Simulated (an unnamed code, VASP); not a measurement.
# Two plane-wave programs on C

The input INCAR:

```
PREC = Accurate
ENCUT = 520
EDIFF = 1E-7
ISMEAR = -1
SIGMA = 0.1
LREAL = F
LASPH = T
NELM = 80
ALGO = Normal
ISIF = 2
LWAVE = F
LCHARG = F
GGA = PS
NBANDS = 11
```

The input KPOINTS:

```
Automatic mesh
0
Gamma
  16 16 10
```

Contents of POSCAR:

```
C
1.0
    2.1396028200     -1.2495552000      0.0000000000
    2.1150371800      1.2070088000      0.0000000000
   -1.3790700000      0.0137907000      3.5028300000
C
2
Direct
    0.8333560000      0.8333560000      0.0000930000
    0.1666440000      0.1666440000      0.9999070000
```

Input for the unnamed code:

```yaml
crystal:
  lattice:
    - [2.13960282, -1.2495552, 0.0]
    - [2.1150371800000003, 1.2070088, 0.0]
    - [-1.37907, 0.013790699999999998, 3.50283]
  atoms:
    - { symbol: C, position: [0.833356, 0.833356, 9.3e-05] }
    - { symbol: C, position: [0.166644, 0.166644, 0.999907] }
basis:
  ecutwfc: 510.0
kpoints:
  mp_grid:
    grid: [16, 16, 10]
hamiltonian:
  xc: pbesol
  pseudopotentials:
    kind: paw
scf:
  occupations:
    method: fermi_dirac
    width: 0.1
output:
  stress: true
```

Alike in both runs: task single point; functional PBEsol; k mesh 16 × 16 × 10; occupations fermi-dirac, width 0.1 eV; no spin polarisation.

```csv
,VASP,unnamed code
version,VASP 6.6.1,unnamed code
potentials or method,"VASP PAW PBE potentials, release 64 (C), cutoff 520 eV","plane waves, PAW"
valence electrons in the cell,8,8
```

|  | VASP | unnamed code | unnamed code less VASP |
| --- | --- | --- | --- |
| pressure (GPa) | 1.7 | 1.0 | -0.64 |
| traceless stress, the component that is largest in VASP (GPa) | 8.86 | 8.83 | -0.031 |

VASP's potentials were made for PBE, not for PBEsol. The functional is the same, so the differences come from potentials, cutoffs and numerics.
